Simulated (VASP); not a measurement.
# Y2C (R-3m) in VASP: single point with LDA

Aim: the single point of Y2C with LDA.

Everything below comes from runs of VASP 6.6.1. Logs are shortened: lines on timing, memory, paths and dates and some standing lists are left out, and cuts for length are marked.

## 1. The cell of the first run

The structure is trigonal, space group R-3m (No. 166). Conventional cell: a = 3.625 Å, b = 3.625 Å, c = 17.964 Å, α = 90.00°, β = 90.00°, γ = 120.00°. Y (site symmetry 3m) has 3 C at 2.49 Å and 9 Y at 3.42 to 3.62 Å within 3.7 Å. C (site symmetry -3m) has 6 Y at 2.49 Å within 3.3 Å.

## 2. Single point, LDA

The input, INCAR:

```
PREC = Accurate
ENCUT = 600
EDIFF = 1E-6
ISMEAR = 1
SIGMA = 0.15
LREAL = F
LASPH = T
NELM = 120
ALGO = Normal
ISIF = 2
LWAVE = F
LCHARG = T
GGA = CA
LELF = T
LVHAR = T
NBANDS = 20
GGA_COMPAT = F
```

The input, KPOINTS:

```
Automatic mesh
0
Gamma
  4 4 4
```

The input, POSCAR:

```
Y2C
1.0
    1.8124150000      1.0463980000      5.9880000000
   -1.8124150000      1.0463980000      5.9880000000
    0.0000000000     -2.0927970000      5.9880000000
Y C
2 1
Direct
    0.2579300000      0.2579300000      0.2579300000
    0.7420700000      0.7420700000      0.7420700000
    0.0000000000      0.0000000000      0.0000000000
```

Potentials or basis: VASP PAW LDA potentials, release 64 (Y_sv, C).

Command:

```sh
$ cat potpaw_LDA.64/Y_sv/POTCAR potpaw_LDA.64/C/POTCAR > POTCAR
$ mpirun -np 1 vasp_std > vasp.out
```

OUTCAR:

```text
PREC = Accurate
   ENCUT = 600
   EDIFF = 1E-6
   ISMEAR = 1
   LREAL = F
   LASPH = T
   NELM = 120
   ISIF = 2
   GGA = CA

 ion  position               nearest neighbor table
   1  0.258  0.258  0.258-   3 2.49   3 2.49   3 2.49   2 3.42   2 3.42   2 3.42   2 3.89   2 3.89
                             2 3.89
   2  0.742  0.742  0.742-   3 2.49   3 2.49   3 2.49   1 3.42   1 3.42   1 3.42   1 3.89   1 3.89
                             1 3.89
   3  0.000  0.000  0.000-   2 2.49   2 2.49   1 2.49   1 2.49   2 2.49   1 2.49

  LATTYP: Found a trigonal (rhomboedric) cell.
 ALAT       =     6.3431806617
 COS(alpha) =     0.8367206943

  Lattice vectors:

 A1 = (   1.8124150000,   1.0463980000,   5.9880000000)
 A2 = (  -1.8124150000,   1.0463980000,   5.9880000000)
 A3 = (   0.0000000000,  -2.0927970000,   5.9880000000)

Analysis of symmetry for initial positions (statically):
=====================================================================
 Subroutine PRICEL returns:
 Original cell was already a primitive cell.

 Routine SETGRP: Setting up the symmetry group for a
 trigonal (rhombohedral) supercell.

 Subroutine GETGRP returns: Found 12 space group operations
 (whereof 12 operations were pure point group operations)
 out of a pool of 12 trial point group operations.

The static configuration has the point symmetry D_3d.

Analysis of symmetry for dynamics (positions and initial velocities):
=====================================================================
 Subroutine PRICEL returns:
 Original cell was already a primitive cell.

 Routine SETGRP: Setting up the symmetry group for a
 trigonal (rhombohedral) supercell.

 Subroutine GETGRP returns: Found 12 space group operations
 (whereof 12 operations were pure point group operations)
 out of a pool of 12 trial point group operations.

The dynamic configuration has the point symmetry D_3d.

 Subroutine INISYM returns: Found 12 space group operations
 (whereof 12 operations are pure point group operations),
 and found     1 'primitive' translations

----------------------------------------------------------------------------------------

                                     Primitive cell

  volume of cell :      68.1377

  direct lattice vectors                    reciprocal lattice vectors
     1.812415000  1.046398000  5.988000000     0.275875007  0.159276502  0.055666898
    -1.812415000  1.046398000  5.988000000    -0.275875007  0.159276502  0.055666898
     0.000000000 -2.092797000  5.988000000     0.000000000 -0.318553005  0.055666872

  length of vectors
     6.343180662  6.343180662  6.343180849     0.323380313  0.323380313  0.323380299

  position of ions in fractional coordinates (direct lattice)
     0.257930000  0.257930000  0.257930000
     0.742070000  0.742070000  0.742070000
     0.000000000  0.000000000  0.000000000

  ion indices of the primitive-cell ions
   primitive index   ion index
                 1           1
                 2           2
                 3           3

----------------------------------------------------------------------------------------

 KPOINTS: Automatic mesh

Automatic generation of k-mesh.
 Grid dimensions read from file:
 generate k-points for:    4    4    4

 Generating k-lattice:

  Cartesian coordinates                     Fractional coordinates (reciprocal lattice)
     0.068968752  0.039819126  0.013916725     0.250000000  0.000000000 -0.000000000
    -0.068968752  0.039819126  0.013916725     0.000000000  0.250000000 -0.000000000
     0.000000000 -0.079638251  0.013916718    -0.000000000 -0.000000000  0.250000000

  Length of vectors
     0.080845078  0.080845078  0.080845075

  Shift w.r.t. Gamma in fractional coordinates (k-lattice)
     0.000000000  0.000000000  0.000000000

 Subroutine IBZKPT returns following result:
 ===========================================

 Found     13 irreducible k-points:

 Following reciprocal coordinates:
            Coordinates               Weight
  0.000000  0.000000  0.000000      1.000000
  0.250000  0.000000  0.000000      6.000000
  0.500000  0.000000  0.000000      3.000000
  0.250000  0.250000  0.000000      6.000000
  0.500000  0.250000  0.000000     12.000000
 -0.250000  0.250000  0.000000      6.000000
  0.500000  0.500000  0.000000      3.000000
  0.250000  0.250000  0.250000      2.000000
  0.500000  0.250000  0.250000      6.000000
 -0.250000  0.250000  0.250000      6.000000
  0.500000  0.500000  0.250000      6.000000
 -0.250000  0.500000  0.250000      6.000000
  0.500000  0.500000  0.500000      1.000000
   k-points           NKPTS =     13   k-points in BZ     NKDIM =     13   number of bands    NBANDS=     20
   number of dos      NEDOS =    301   number of ions     NIONS =      3
   total plane-waves  NPLWV = 157464
   dimension x,y,z NGX =    54 NGY =   54 NGZ =   54
   dimension x,y,z NGXF=   108 NGYF=  108 NGZF=  108
   ions per type =               2   1
   NGX,Y,Z   is equivalent  to a cutoff of  14.15, 14.15, 14.15 a.u.
   NGXF,Y,Z  is equivalent  to a cutoff of  28.31, 28.31, 28.31 a.u.
 SYSTEM =  unknown system
   PREC   = accura    normal or accurate (medium, high low for compatibility)
   ISTART =      0    job   : 0-new  1-cont  2-samecut
   ICHARG =      2    charge: 1-file 2-atom 10-const
   ISPIN  =      1    spin polarized calculation?
   LNONCOLLINEAR =      F non collinear calculations
   LSORBIT =      F    spin-orbit coupling
   LASPH  =      T    aspherical Exc in radial PAW
   ENCUT  =  600.0 eV  44.10 Ry    6.64 a.u.  12.67 12.67 12.67*2*pi/ulx,y,z
   NELM   =    120;   NELMIN=  2; NELMDL= -5     # of ELM steps
   EDIFF  = 0.1E-05   stopping-criterion for ELM
   LREAL  =      F    real-space projection
   EDIFFG = 0.1E-04   stopping-criterion for IOM
   NSW    =      0    number of steps for IOM
   IBRION =     -1    ionic relax: 0-MD 1-quasi-New 2-CG
   NFREE  =      0    steps in history (QN), initial steepest desc. (CG)
   ISIF   =      2    stress and relaxation
   ISYM   =      2    0-nonsym 1-usesym 2-fastsym
   POTIM  = 0.5000    time-step for ionic-motion
   TEBEG  =    0.0;   TEEND  =   0.0 temperature during run
   PSTRESS=    0.0 pullay stress
   NELECT =      26.0000    total number of electrons
   NUPDOWN=      -1.0000    fix difference up-down
   EMIN   =  10.00;   EMAX   =-10.00  energy-range for DOS
   EFERMI =   0.00;   METHOD = LEGACY
   ISMEAR =     1;   SIGMA  =   0.15  broadening in eV -4-tet -1-fermi 0-gaus
   EFERMI_NEDOS =   21; number of points for ismear=-14 and -15
   IALGO  =     38    algorithm
   IMIX   =      4    mixing-type and parameters
     AMIX     =   0.40;   BMIX     =  1.00
     AMIX_MAG =   1.60;   BMIX_MAG =  1.00
  volume/ion in A,a.u.               =      22.71       153.27
  Fermi-wavevector in a.u.,A,eV,Ry     =   1.187417  2.243893 19.183668  1.409960
  Thomas-Fermi vector in A             =   2.323569
   LORBIT       =      0    0 simple, 1 ext, 2 COOP (PROOUT), +10 PAW based schemes
   GGA     = CA    functional components
   LHFCALC =     F    Hartree Fock is set to
   AEXX    =    0.0000 exact exchange contribution
   IVDW    =     0    specifies the selected vdW correction
   LEPSILON=     F    determine dielectric tensor
   LRPA    =     F    only Hartree local field effects (RPA)
 non-spin polarized calculation
 Methfessel and Paxton  Order N= 1 SIGMA  =   0.15
  energy-cutoff  :      600.00
  volume of cell :       68.14
 maximum number of plane-waves:      2304
 NGX is ok and might be reduce to    54

 number of electron      26.0000000 magnetization

 Free energy of the ion-electron system (eV)
  ---------------------------------------------------
  ext. energy  EPLUGINS =         0.00000000
  ---------------------------------------------------
  free energy    TOTEN  =       -24.93152103 eV

  energy without entropy =      -24.91846749  energy(sigma->0) =      -24.92716985

 E-fermi :   3.0821     XC(G=0): -10.0997

 val. band max:        3.0682734467   @ k =   0.5000   0.5000   0.0000
 cond. band min:       3.1267438247   @ k =  -0.2500   0.5000   0.2500
 fundamental gap:      0.0584703780
 Fermi energy:         3.0821134839

 k-point     1 :       0.0000    0.0000    0.0000
  band No.  band energies     occupation
      1     -38.6236      2.00000
      2     -38.5489      2.00000
      3     -19.1081      2.00000
      4     -18.5781      2.00000
      5     -18.5781      2.00000
      6     -18.5033      2.00000
[... 12 lines left out ...]
     19       7.2773      0.00000
     20       7.9383      0.00000

 k-point     2 :       0.2500    0.0000    0.0000
  band No.  band energies     occupation
      1     -38.5923      2.00000
      2     -38.5381      2.00000
      3     -19.0174      2.00000
      4     -18.8163      2.00000
      5     -18.7110      2.00000
      6     -18.6408      2.00000
[... 12 lines left out ...]
     19       7.3976      0.00000
     20       8.1171      0.00000

 k-point     3 :       0.5000    0.0000    0.0000
  band No.  band energies     occupation
      1     -38.5523      2.00000
      2     -38.5358      2.00000
      3     -19.0828      2.00000
      4     -18.9907      2.00000
      5     -18.7237      2.00000
      6     -18.7006      2.00000
[... 12 lines left out ...]
     19       8.2393      0.00000
     20       8.3483      0.00000

 k-point     4 :       0.2500    0.2500    0.0000
  band No.  band energies     occupation
      1     -38.5914      2.00000
      2     -38.5390      2.00000
      3     -19.0223      2.00000
      4     -18.8387      2.00000
      5     -18.6914      2.00000
      6     -18.6550      2.00000
[... 12 lines left out ...]
     19       7.0364      0.00000
     20       8.3915      0.00000

 k-point     5 :       0.5000    0.2500    0.0000
  band No.  band energies     occupation
      1     -38.5546      2.00000
      2     -38.5335      2.00000
      3     -19.0289      2.00000
      4     -18.9488      2.00000
      5     -18.8406      2.00000
      6     -18.6980      2.00000
[... 12 lines left out ...]
     19       8.5296      0.00000
     20       8.7276      0.00000

 k-point     6 :      -0.2500    0.2500    0.0000
  band No.  band energies     occupation
      1     -38.5564      2.00000
      2     -38.5317      2.00000
      3     -19.0075      2.00000
      4     -18.9141      2.00000
      5     -18.8733      2.00000
      6     -18.7154      2.00000
[... 12 lines left out ...]
     19       8.4546      0.00000
     20       9.1519      0.00000

 k-point     7 :       0.5000    0.5000    0.0000
  band No.  band energies     occupation
      1     -38.5562      2.00000
      2     -38.5318      2.00000
      3     -19.1353      2.00000
      4     -19.0470      2.00000
      5     -18.7262      2.00000
      6     -18.6892      2.00000
[... 12 lines left out ...]
     19       8.4482      0.00000
     20       8.9307      0.00000

 k-point     8 :       0.2500    0.2500    0.2500
  band No.  band energies     occupation
      1     -38.6181      2.00000
      2     -38.5545      2.00000
      3     -19.0491      2.00000
      4     -18.5717      2.00000
      5     -18.5717      2.00000
      6     -18.5455      2.00000
[... 12 lines left out ...]
     19       7.3082      0.00000
     20       7.6773      0.00000

 k-point     9 :       0.5000    0.2500    0.2500
  band No.  band energies     occupation
      1     -38.5861      2.00000
      2     -38.5444      2.00000
      3     -18.9926      2.00000
      4     -18.8206      2.00000
      5     -18.6901      2.00000
      6     -18.6385      2.00000
[... 12 lines left out ...]
     19       7.8286      0.00000
     20       8.0799      0.00000

 k-point    10 :      -0.2500    0.2500    0.2500
  band No.  band energies     occupation
      1     -38.5544      2.00000
      2     -38.5336      2.00000
      3     -19.1112      2.00000
      4     -19.0198      2.00000
      5     -18.7146      2.00000
      6     -18.7083      2.00000
[... 12 lines left out ...]
     19       8.2769      0.00000
     20       8.6018      0.00000

 k-point    11 :       0.5000    0.5000    0.2500
  band No.  band energies     occupation
      1     -38.5850      2.00000
      2     -38.5455      2.00000
      3     -18.9911      2.00000
      4     -18.8596      2.00000
      5     -18.6533      2.00000
      6     -18.6499      2.00000
[... 12 lines left out ...]
     19       7.8822      0.00000
     20       8.4250      0.00000

 k-point    12 :      -0.2500    0.5000    0.2500
  band No.  band energies     occupation
      1     -38.5524      2.00000
      2     -38.5357      2.00000
      3     -19.0478      2.00000
      4     -18.9729      2.00000
      5     -18.8094      2.00000
      6     -18.6895      2.00000
[... 12 lines left out ...]
     19       8.3153      0.00000
     20       8.5299      0.00000

 k-point    13 :       0.5000    0.5000    0.5000
  band No.  band energies     occupation
      1     -38.6114      2.00000
      2     -38.5613      2.00000
      3     -18.9682      2.00000
      4     -18.6343      2.00000
      5     -18.5637      2.00000
      6     -18.5637      2.00000
[... 12 lines left out ...]
     19       7.0813      0.00000
     20       7.0915      0.00000

------------------------ aborting loop because EDIFF is reached ----------------------------------------

  FORCE on cell =-STRESS in cart. coord.  units (eV):
  Direction    XX          YY          ZZ          XY          YZ          ZX
  --------------------------------------------------------------------------------------
  -------------------------------------------------------------------------------------
  Total       -2.6263971     -2.6263973     -1.7559306      0.0000000      0.0000001      0.0000000
  in kB      -61.7565810    -61.7565864    -41.2886042      0.0000000      0.0000023      0.0000000
  external PRESSURE =     -54.9339239 kB  Pullay stress =       0.0000000 kB

 VOLUME and BASIS-vectors are now :
 -----------------------------------------------------------------------------
  energy-cutoff  :      600.00
  volume of cell :       68.14
      direct lattice vectors                 reciprocal lattice vectors
     1.812415000  1.046398000  5.988000000     0.275875007  0.159276502  0.055666898
    -1.812415000  1.046398000  5.988000000    -0.275875007  0.159276502  0.055666898
     0.000000000 -2.092797000  5.988000000     0.000000000 -0.318553005  0.055666872

 POSITION                                       TOTAL-FORCE (eV/Angst)
 -----------------------------------------------------------------------------------
      0.00000     -0.00000      4.63345         0.000000     -0.000000      0.759736
      0.00000     -0.00000     13.33055         0.000000      0.000000     -0.759736
      0.00000      0.00000      0.00000         0.000000     -0.000000     -0.000000
 -----------------------------------------------------------------------------------
    total drift:                               -0.000000     -0.000000      0.000000

  FREE ENERGIE OF THE ION-ELECTRON SYSTEM (eV)
  ---------------------------------------------------
  free  energy   TOTEN  =       -24.9315210292 eV

  energy  without entropy=      -24.9184674909  energy(sigma->0) =      -24.92716985
```

Wall time 2 min (1 thread of Intel Xeon 8481C, shared host); peak memory 0.33 GiB.

What came out:

- Free energy: -24.9315 eV
- Pressure: -5.5 GPa
- Largest force: 0.760 eV/Å
- Band gap on the k mesh: zero (bands 13 and 14 overlap by 0.07 eV)

Forces in eV/Å, atoms in the order of the input:
```
Y    0.000  0.000  0.760
Y    0.000  0.000 -0.760
C    0.000  0.000  0.000
```

Stress tensor (GPa, compression positive):
```
-6.18  0.00  0.00
 0.00 -6.18  0.00
 0.00  0.00 -4.13
```

Levels at points of the mesh, in eV from the Fermi level:
| k point | band 10 | band 11 | band 12 | band 13 | band 14 | band 15 | band 16 | band 17 |
| --- | --- | --- | --- | --- | --- | --- | --- | --- |
| (0.00, 0.00, 0.00) | -3.26 | -1.79 | -1.20 | -1.20 | 2.13 | 2.13 | 2.28 | 3.96 |
| (0.50, 0.00, 0.00) | -2.74 | -1.42 | -1.00 | -0.19 | -0.03 | 0.94 | 3.45 | 3.67 |
| (0.50, 0.50, 0.00) | -3.12 | -1.28 | -1.12 | -0.38 | -0.01 | 1.49 | 3.76 | 4.22 |
| (0.50, 0.50, 0.50) | -3.88 | -1.12 | -1.12 | -0.45 | 1.03 | 2.36 | 2.36 | 3.81 |

Caveat: the k points lie up to 0.51 Å⁻¹ apart.

The gap in the log of VASP goes by the Fermi energy; the results here count the filled bands.